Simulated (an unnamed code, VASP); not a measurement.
**LuH2: VASP beside the unnamed code**

The input INCAR:

```
PREC = Accurate
ENCUT = 600
EDIFF = 1E-6
ISMEAR = 0
SIGMA = 0.1
LREAL = F
LASPH = T
NELM = 100
ALGO = Normal
ISIF = 3
LWAVE = F
LCHARG = F
GGA = PS
IBRION = 2
NSW = 100
EDIFFG = -0.05
```

Contents of KPOINTS:

```
regular mesh
0
Gamma
  8 8 8
```

File POSCAR:

```
LuH2
1.0
   -0.0238549614      2.5238789794      2.5135086824
    2.4950407250     -0.0017829066      2.5153004510
    2.5443274039      2.4941840457     -0.0104257926
Lu H
1 2
Direct
   -0.0253166252      0.0260991445      0.0142074489
    0.2357614893      0.2642877594      0.2454285041
    0.7412238119      0.7830398402      0.7169389307
```

Input for the unnamed code:

```yaml
crystal:
  lattice:
    - [-0.0238549614, 2.5238789794, 2.5135086824]
    - [2.495040725, -0.0017829066, 2.515300451]
    - [2.5443274039, 2.4941840457, -0.0104257926]
  atoms:
    - { symbol: Lu, position: [-0.0253166252, 0.0260991445, 0.0142074489] }
    - { symbol: H, position: [0.2357614893, 0.2642877594, 0.2454285041] }
    - { symbol: H, position: [0.7412238119, 0.7830398402, 0.7169389307] }
basis:
  ecutwfc: 420
kpoints:
  mp_grid: { grid: [8, 8, 8] }
hamiltonian:
  xc: pbesol
scf:
  occupations: { method: gaussian, width: 0.1 }
output:
  forces: true
  stress: true
  eigenvalues: true
relax:
  adjacent_minimum: "off"
  f_tol: 0.05
  max_steps: 80
  cell: { stress_tol: 0.5 }
```

Alike in both runs: task relaxation of cell and atoms; functional PBEsol; k mesh 8 × 8 × 8; occupations gaussian, width 0.1 eV; no spin polarisation.

|  | VASP | unnamed code |
| --- | --- | --- |
| version | VASP 6.6.1 | unnamed code |
| potentials or method | VASP PAW PBE potentials, release 64 (Lu, H), cutoff 600 eV | scalar-relativistic, plane waves, PAW |
| valence electrons in the cell | 27 | 27 |

```tsv
	VASP	unnamed code	unnamed code less VASP
gap on the k mesh at the Fermi level, each at its own relaxed structure (eV)	none	none	-
relaxed volume (Å³/atom)	10.22	10.17	-0.049
relaxed cell length with the largest relative difference (Å)	3.511	3.503	-0.0082
```

VASP's potentials were made for PBE, not for PBEsol. A gap of «none» marks a metal or a gap that the smearing closes.

Spin-orbit coupling is off throughout.

Time and hardware:

- unnamed code: 42 s of wall time on 1 thread of an Intel Xeon 6975P-C (Granite Rapids), started by `dft run input.yaml --threads 1 --pin off --max-ram 3072MiB --backend cpu --events-out ev --progress --plain --runs-dir out`.

Each time is that of a single run on a shared host, so it is rough. The unnamed code's time covers its whole relaxation, of 4 steps. The unnamed code was a development build.
